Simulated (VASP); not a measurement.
## BN: single point with LDA

Crystal: BN.

```
B N
1.0
     0.00000    1.93520    1.93520
     1.93520    0.00000    1.93520
     1.78864    1.78864    0.14656
B N
1 1
Direct
  0.00000 0.00000 0.00000
  0.75000 0.75000 0.75000
```

```json
{
 "Program": "VASP 6.6.1",
 "Task": "single point",
 "Functional": "LDA",
 "Potentials or basis": "VASP PAW LDA potentials, release 64 (B, N)",
 "Cutoff": "600 eV",
 "k mesh": "12 × 12 × 12",
 "Occupations": "gaussian, width 0.05 eV",
 "Spin": "no spin polarisation"
}
```

```json
{
 "Pressure": "-30.1 GPa",
 "Largest force": "0.405 eV/Å",
 "Band gap on the k mesh": "3.95 eV (least direct gap 7.20 eV)"
}
```

Forces in eV/Å, atoms in the order of the input:
```
B   -0.234 -0.234  0.234
N    0.234  0.234 -0.234
```

Stress tensor (GPa, compression positive):
```
-30.08  30.47 -30.47
 30.47 -30.08 -30.47
-30.47 -30.47 -30.08
```

Levels at points of the mesh, in eV from the valence-band top:
| k point | band 2 | band 3 | band 4 | band 5 | band 6 | band 7 |
| --- | --- | --- | --- | --- | --- | --- |
| (0.00, 0.00, 0.00) | 0.00 | 0.00 | 0.00 | 7.20 | 7.38 | 7.38 |
| (0.50, 0.00, 0.00) | -10.03 | -1.61 | -1.24 | 9.01 | 9.31 | 12.14 |
| (0.50, 0.50, 0.00) | -8.33 | -5.18 | -3.63 | 3.95 | 9.24 | 15.59 |
| (0.00, 0.00, 0.50) | -9.55 | -2.59 | -2.59 | 7.30 | 9.33 | 9.33 |

Wall time 16 s on 1 thread of Intel(R) Xeon(R) Platinum 8375C CPU @ 2.90GHz (Ice Lake) (shared host), peak memory 0.14 GiB.

Caveat: the cell stands under tension. A k mesh can miss the band edges.
